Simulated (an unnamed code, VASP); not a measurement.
**BaTiO3: VASP beside the unnamed code**

```xyz
5
Lattice="3.9940 0.0000 0.0000 0.0000 3.9940 0.0000 0.0000 0.0000 3.9940" Properties=species:S:1:pos:R:3 pbc="T T T"
Ba    1.9970    1.9970    1.9970
Ti    0.0000    0.0000    0.0000
O     1.9970    0.0000    0.0000
O     0.0000    1.9970    0.0000
O     0.0000    0.0000    1.9970
```

Alike in both runs: functional r2SCAN; k mesh 8 × 8 × 8; occupations gaussian, width 0.02 eV; no spin polarisation.

The unnamed code relaxed the structure, and its values are those at the end. VASP's run is a single point on that final structure, the one shown.

|  | VASP | unnamed code |
| --- | --- | --- |
| version | VASP 6.6.1 | unnamed code |
| potentials or method | VASP PAW PBE potentials, release 64 (Ba_sv, Ti_sv, O_h) | scalar-relativistic, plane waves, PAW |
| plane-wave cutoff (eV) | 1480 | 500 |
| valence electrons in the cell | 40 | 40 |

The unnamed code gave:

```
gap on the k mesh at the Fermi level (eV) : 2.17
least direct gap on the mesh (eV)         : 2.28
pressure (GPa)                            : 0.0
```

Question: What did VASP give for the same quantities?

Answer: gap on the k mesh at the Fermi level (eV): 2.16; least direct gap on the mesh (eV): 2.31; pressure (GPa): 1.9.

VASP's potentials were made for PBE, not for r2SCAN. The functional is the same, so the differences come from potentials, cutoffs and numerics.

Neither program's run includes spin-orbit coupling.

Cost of the runs:

- unnamed code: 7.7 s of wall time on 2 threads of an Intel Xeon 6975P-C (Granite Rapids), started by `dft run input.yaml --threads 2 --pin off --max-ram 5120MiB --backend cpu --events-out ev --progress --plain --runs-dir out`.

Each time is that of a single run on a host shared with other jobs, which can slow it. The unnamed code's time covers its whole relaxation, of 4 steps. The unnamed code was a development build.
